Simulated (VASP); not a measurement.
# Hg (P6/mmm) in VASP: a series of runs

Hg is run at these levels: LDA; tasks: single point.

Everything below comes from runs of VASP 6.6.1. Logs are shortened: lines on timing, memory, paths and dates and some standing lists are left out, and cuts for length are marked.

### Step 1. The cell of the first run

The structure is hexagonal, space group P6/mmm (No. 191). The conventional cell has a = 4.329 Å, b = 4.329 Å, c = 2.529 Å, α = 90.00°, β = 90.00°, γ = 120.00°. Within 3.3 Å of Hg (site symmetry 6/mmm) lie 14 Hg at 2.53 to 2.80 Å. Within 3.3 Å of Hg (site symmetry -6m2) lie 11 Hg at 2.50 to 2.80 Å.

### Step 2. Single point, LDA

The input, INCAR:

```
SYSTEM = Hg
PREC = Accurate
ENCUT = 520
EDIFF = 1E-6
ISMEAR = -1
SIGMA = 0.08
LREAL = .FALSE.
LASPH = .TRUE.
NELM = 60
ALGO = Normal
ISIF = 2
LWAVE = .FALSE.
LCHARG = .TRUE.
GGA = CA
LELF = .TRUE.
LVHAR = .TRUE.
NBANDS = 25
```

The input, KPOINTS:

```
Automatic mesh
0
G
  9 9 12
  0 0 0
```

The input, POSCAR:

```
Hg
1.0
    4.3294077863      0.0000000000      0.0000000000
   -2.1647038931      3.7493771263      0.0000000000
    0.0000000000      0.0000000000      2.5288329272
Hg
3
Direct
    0.0000000000      0.0000000000      0.0000000000
    0.3333333333      0.6666666667      0.5000000000
    0.6666666667      0.3333333333      0.5000000000
```

Potentials or basis: VASP PAW LDA potentials, release 64 (Hg).

Started as:

```sh
cat potpaw_LDA.64/Hg/POTCAR > POTCAR
mpirun -np 1 vasp_std > vasp.out
```

OUTCAR:

```text
SYSTEM = Hg
   PREC = Accurate
   ENCUT = 520
   EDIFF = 1E-6
   ISMEAR = -1
   LREAL = .FALSE.
   LASPH = .TRUE.
   NELM = 60
   ISIF = 2
   GGA = CA

 ion  position               nearest neighbor table
   1  0.000  0.000  0.000-   2 2.80   3 2.80   2 2.80   3 2.80   2 2.80   2 2.80   3 2.80   3 2.80
                             3 2.80   3 2.80   2 2.80   2 2.80
   2  0.333  0.667  0.500-   3 2.50   3 2.50   3 2.50   1 2.80   1 2.80   1 2.80   1 2.80   1 2.80
                             1 2.80   3 3.56   3 3.56   3 3.56   3 3.56   3 3.56   3 3.56
   3  0.667  0.333  0.500-   2 2.50   2 2.50   2 2.50   1 2.80   1 2.80   1 2.80   1 2.80   1 2.80
                             1 2.80   2 3.56   2 3.56   2 3.56   2 3.56   2 3.56   2 3.56

  LATTYP: Found a hexagonal cell.
 ALAT       =     4.3294077863
 C/A-ratio  =     0.5841059683

  Lattice vectors:

 A1 = (   4.3294077863,   0.0000000000,   0.0000000000)
 A2 = (  -2.1647038931,   3.7493771263,   0.0000000000)
 A3 = (   0.0000000000,   0.0000000000,   2.5288329272)

Analysis of symmetry for initial positions (statically):
=====================================================================
 Subroutine PRICEL returns:
 Original cell was already a primitive cell.

 Routine SETGRP: Setting up the symmetry group for a
 hexagonal supercell.

 Subroutine GETGRP returns: Found 24 space group operations
 (whereof 24 operations were pure point group operations)
 out of a pool of 24 trial point group operations.

The static configuration has the point symmetry D_6h.

Analysis of symmetry for dynamics (positions and initial velocities):
=====================================================================
 Subroutine PRICEL returns:
 Original cell was already a primitive cell.

 Routine SETGRP: Setting up the symmetry group for a
 hexagonal supercell.

 Subroutine GETGRP returns: Found 24 space group operations
 (whereof 24 operations were pure point group operations)
 out of a pool of 24 trial point group operations.

The dynamic configuration has the point symmetry D_6h.

 Subroutine INISYM returns: Found 24 space group operations
 (whereof 24 operations are pure point group operations),
 and found     1 'primitive' translations

----------------------------------------------------------------------------------------

                                     Primitive cell

  volume of cell :      41.0495

  direct lattice vectors                    reciprocal lattice vectors
     4.329407786  0.000000000  0.000000000     0.230978473  0.133355484  0.000000000
    -2.164703893  3.749377126  0.000000000     0.000000000  0.266710967  0.000000000
     0.000000000  0.000000000  2.528832927     0.000000000  0.000000000  0.395439331

  length of vectors
     4.329407786  4.329407786  2.528832927     0.266710967  0.266710967  0.395439331

  position of ions in fractional coordinates (direct lattice)
     0.000000000  0.000000000  0.000000000
     0.333333333  0.666666667  0.500000000
     0.666666667  0.333333333  0.500000000

  ion indices of the primitive-cell ions
   primitive index   ion index
                 1           1
                 2           2
                 3           3

----------------------------------------------------------------------------------------

 KPOINTS: Automatic mesh

Automatic generation of k-mesh.
 Grid dimensions read from file:
 generate k-points for:    9    9   12

 Generating k-lattice:

  Cartesian coordinates                     Fractional coordinates (reciprocal lattice)
     0.025664275  0.014817276  0.000000000     0.111111111 -0.000000000  0.000000000
     0.000000000  0.029634552  0.000000000     0.000000000  0.111111111  0.000000000
     0.000000000  0.000000000  0.032953278     0.000000000  0.000000000  0.083333333

  Length of vectors
     0.029634552  0.029634552  0.032953278

  Shift w.r.t. Gamma in fractional coordinates (k-lattice)
     0.000000000  0.000000000  0.000000000

 Subroutine IBZKPT returns following result:
 ===========================================

 Found     84 irreducible k-points:

 Following reciprocal coordinates:
            Coordinates               Weight
  0.000000  0.000000  0.000000      1.000000
  0.111111  0.000000  0.000000      6.000000
  0.222222  0.000000  0.000000      6.000000
  0.333333  0.000000  0.000000      6.000000
  0.444444  0.000000  0.000000      6.000000
  0.111111  0.111111  0.000000      6.000000
[... 16 lines left out ...]
  0.333333  0.222222  0.083333     24.000000
  0.333333  0.333333  0.083333      4.000000
 [... further k-points ...]
   k-points           NKPTS =     84   k-points in BZ     NKDIM =     84   number of bands    NBANDS=     25
   number of dos      NEDOS =    301   number of ions     NIONS =      3
   total plane-waves  NPLWV =  20480
   dimension x,y,z NGX =    32 NGY =   32 NGZ =   20
   dimension x,y,z NGXF=    64 NGYF=   64 NGZF=   40
   ions per type =               3
   NGX,Y,Z   is equivalent  to a cutoff of  12.29, 12.29, 13.15 a.u.
   NGXF,Y,Z  is equivalent  to a cutoff of  24.58, 24.58, 26.30 a.u.
 SYSTEM =  Hg
   PREC   = accura    normal or accurate (medium, high low for compatibility)
   ISTART =      0    job   : 0-new  1-cont  2-samecut
   ICHARG =      2    charge: 1-file 2-atom 10-const
   ISPIN  =      1    spin polarized calculation?
   LNONCOLLINEAR =      F non collinear calculations
   LSORBIT =      F    spin-orbit coupling
   LASPH  =      T    aspherical Exc in radial PAW
   ENCUT  =  520.0 eV  38.22 Ry    6.18 a.u.   8.05  8.05  4.70*2*pi/ulx,y,z
   NELM   =     60;   NELMIN=  2; NELMDL= -5     # of ELM steps
   EDIFF  = 0.1E-05   stopping-criterion for ELM
   LREAL  =      F    real-space projection
   EDIFFG = 0.1E-04   stopping-criterion for IOM
   NSW    =      0    number of steps for IOM
   IBRION =     -1    ionic relax: 0-MD 1-quasi-New 2-CG
   NFREE  =      0    steps in history (QN), initial steepest desc. (CG)
   ISIF   =      2    stress and relaxation
   ISYM   =      2    0-nonsym 1-usesym 2-fastsym
   POTIM  = 0.5000    time-step for ionic-motion
   TEBEG  =    0.0;   TEEND  =   0.0 temperature during run
   PSTRESS=    0.0 pullay stress
   NELECT =      36.0000    total number of electrons
   NUPDOWN=      -1.0000    fix difference up-down
   EMIN   =  10.00;   EMAX   =-10.00  energy-range for DOS
   EFERMI =   0.00;   METHOD = LEGACY
   ISMEAR =    -1;   SIGMA  =   0.08  broadening in eV -4-tet -1-fermi 0-gaus
   EFERMI_NEDOS =   21; number of points for ismear=-14 and -15
   IALGO  =     38    algorithm
   IMIX   =      4    mixing-type and parameters
     AMIX     =   0.40;   BMIX     =  1.00
     AMIX_MAG =   1.60;   BMIX_MAG =  1.00
  volume/ion in A,a.u.               =      13.68        92.34
  Fermi-wavevector in a.u.,A,eV,Ry     =   1.567015  2.961228 33.409584  2.455535
  Thomas-Fermi vector in A             =   2.669257
   LORBIT       =      0    0 simple, 1 ext, 2 COOP (PROOUT), +10 PAW based schemes
   GGA     = CA    functional components
   LHFCALC =     F    Hartree Fock is set to
   AEXX    =    0.0000 exact exchange contribution
   IVDW    =     0    specifies the selected vdW correction
   LEPSILON=     F    determine dielectric tensor
   LRPA    =     F    only Hartree local field effects (RPA)
 non-spin polarized calculation
  energy-cutoff  :      520.00
  volume of cell :       41.05
 maximum number of plane-waves:      1125
   NGX = 17   NGY = 17   NGZ =  9

 number of electron      36.0000004 magnetization

 Free energy of the ion-electron system (eV)
  ---------------------------------------------------
  ext. energy  EPLUGINS =         0.00000000
  ---------------------------------------------------
  free energy    TOTEN  =         3.75813342 eV

  energy without entropy =        3.77402672  energy(sigma->0) =        3.76608007

 E-fermi :   9.9369     XC(G=0): -14.2989

 val. band max:        9.9335070550   @ k =   0.3333   0.3333   0.5000
 cond. band min:       9.9848054091   @ k =   0.3333   0.1111   0.5000
 fundamental gap:      0.0512983541
 Fermi energy:         9.9369238139

 k-point     1 :       0.0000    0.0000    0.0000
  band No.  band energies     occupation
      1      -6.2398      2.00000
      2      -3.8987      2.00000
      3      -2.3557      2.00000
      4      -1.9058      2.00000
      5      -1.3820      2.00000
      6      -1.3820      2.00000
[... 17 lines left out ...]
     24      24.2936      0.00000
     25      26.0934      0.00000

 k-point     2 :       0.1111    0.0000    0.0000
  band No.  band energies     occupation
      1      -6.0641      2.00000
      2      -3.8522      2.00000
      3      -2.4681      2.00000
      4      -2.1418      2.00000
      5      -1.7870      2.00000
      6      -1.7629      2.00000
[... 17 lines left out ...]
     24      24.2238      0.00000
     25      25.4943      0.00000

 k-point     3 :       0.2222    0.0000    0.0000
  band No.  band energies     occupation
      1      -5.5624      2.00000
      2      -3.7459      2.00000
      3      -2.9186      2.00000
      4      -2.5117      2.00000
      5      -2.0682      2.00000
      6      -1.9245      2.00000
[... 17 lines left out ...]
     24      23.5462      0.00000
     25      24.6256      0.00000

 k-point     4 :       0.3333    0.0000    0.0000
  band No.  band energies     occupation
      1      -4.8266      2.00000
      2      -3.7827      2.00000
      3      -3.2384      2.00000
      4      -2.7321      2.00000
      5      -2.1865      2.00000
      6      -2.1188      2.00000
[... 17 lines left out ...]
     24      22.5630      0.00000
     25      22.9747      0.00000
[... 477 lines left out ...]
 k-point    22 :       0.2222    0.2222    0.0833
  band No.  band energies     occupation
      1      -4.3314      2.00000
      2      -3.5942      2.00000
      3      -3.1824      2.00000
      4      -2.8419      2.00000
      5      -2.2716      2.00000
      6      -1.8684      2.00000
[... 17 lines left out ...]
     24      21.5433      0.00000
     25      23.7070      0.00000

 k-point    23 :       0.3333    0.2222    0.0833
  band No.  band energies     occupation
      1      -4.0602      2.00000
      2      -3.5616      2.00000
      3      -3.3672      2.00000
      4      -2.5974      2.00000
      5      -2.3938      2.00000
      6      -2.0224      2.00000
[... 17 lines left out ...]
     24      22.6934      0.00000
     25      22.9015      0.00000

 k-point    24 :       0.3333    0.3333    0.0833
  band No.  band energies     occupation
      1      -4.1016      2.00000
      2      -3.4579      2.00000
      3      -3.4579      2.00000
      4      -2.4571      2.00000
      5      -2.4571      2.00000
      6      -2.0984      2.00000
[... 17 lines left out ...]
     24      22.5791      0.00000
     25      23.5599      0.00000

 [... further k-points ...]

------------------------ aborting loop because EDIFF is reached ----------------------------------------

  FORCE on cell =-STRESS in cart. coord.  units (eV):
  Direction    XX          YY          ZZ          XY          YZ          ZX
  --------------------------------------------------------------------------------------
  -------------------------------------------------------------------------------------
  Total       35.4559689     35.4559689     35.8189046      0.0000000      0.0000000     -0.0000000
  in kB     1383.8600859   1383.8600859   1398.0256045      0.0000000      0.0000000     -0.0000000
  external PRESSURE =    1388.5819254 kB  Pullay stress =       0.0000000 kB

 VOLUME and BASIS-vectors are now :
 -----------------------------------------------------------------------------
  energy-cutoff  :      520.00
  volume of cell :       41.05
      direct lattice vectors                 reciprocal lattice vectors
     4.329407786  0.000000000  0.000000000     0.230978473  0.133355484  0.000000000
    -2.164703893  3.749377126  0.000000000     0.000000000  0.266710967  0.000000000
     0.000000000  0.000000000  2.528832927     0.000000000  0.000000000  0.395439331

 POSITION                                       TOTAL-FORCE (eV/Angst)
 -----------------------------------------------------------------------------------
      0.00000      0.00000      0.00000         0.000000      0.000000      0.000000
     -0.00000      2.49958      1.26442         0.000000     -0.000000      0.000000
      2.16470      1.24979      1.26442        -0.000000      0.000000      0.000000
 -----------------------------------------------------------------------------------
    total drift:                               -0.000000      0.000000      0.000000

  FREE ENERGIE OF THE ION-ELECTRON SYSTEM (eV)
  ---------------------------------------------------
  free  energy   TOTEN  =         3.7581334239 eV

  energy  without entropy=        3.7740267235  energy(sigma->0) =        3.76608007
```

It took 30 s on 1 thread of Intel Xeon 8481C, shared host; peak memory 0.19 GiB.

Results:

- Free energy: 3.7581 eV
- Pressure: 138.9 GPa
- Band gap on the k mesh: zero (bands 18 and 19 overlap by 3.79 eV)

Caveat: the cell stands under pressure; spin-orbit coupling is left out, which moves the levels of the heavy elements.

### Step 3. Single point, LDA

The input, INCAR:

```
PREC = Accurate
ENCUT = 520
EDIFF = 1E-6
ISMEAR = -1
SIGMA = 0.08
LREAL = F
LASPH = T
NELM = 60
ALGO = Normal
ISIF = 2
LWAVE = F
LCHARG = T
LELF = T
LVHAR = T
NBANDS = 25
```

The input, KPOINTS:

```
regular mesh
0
Gamma
  9 9 12
```

The input, POSCAR:

```
Hg
1.0
    4.3293810160      0.0000000000      0.0000000000
   -2.1646905080      3.7493539425      0.0000000000
    0.0000000000      0.0000000000      2.5290766823
Hg
3
Direct
    0.0000000000      0.0000000000      0.0000000000
    0.3333333333      0.6666666667      0.5000000000
    0.6666666667      0.3333333333      0.5000000000
```

Potentials or basis: VASP PAW LDA potentials, release 64 (Hg).

Started as:

```sh
cat potpaw_LDA.64/Hg/POTCAR > POTCAR
mpirun -np 1 vasp_std > vasp.out
```

Run time: 65 s. Hardware: 1 thread of Intel Xeon 8481C, shared host; peak memory 0.18 GiB.

It converged, with:

- Free energy: 3.7551 eV
- Pressure: 138.8 GPa
- Band gap on the k mesh: zero (bands 18 and 19 overlap by 3.79 eV)

Stress tensor (GPa, compression positive):
```
138.34   0.00   0.00
  0.00 138.34   0.00
  0.00   0.00 139.71
```

Levels at points of the mesh, in eV from the Fermi level:
| k point | band 16 | band 17 | band 18 | band 19 | band 20 | band 21 |
| --- | --- | --- | --- | --- | --- | --- |
| (0.00, 0.00, 0.00) | -7.38 | -0.76 | 0.08 | 1.43 | 1.43 | 1.44 |
| (0.00, 0.00, 0.50) | -4.45 | -3.71 | 3.19 | 3.90 | 4.08 | 4.08 |

Caveat: the cell stands under pressure; spin-orbit coupling is left out, which moves the levels of the heavy elements.

The gap in the log of VASP goes by the Fermi energy; the results here count the filled bands.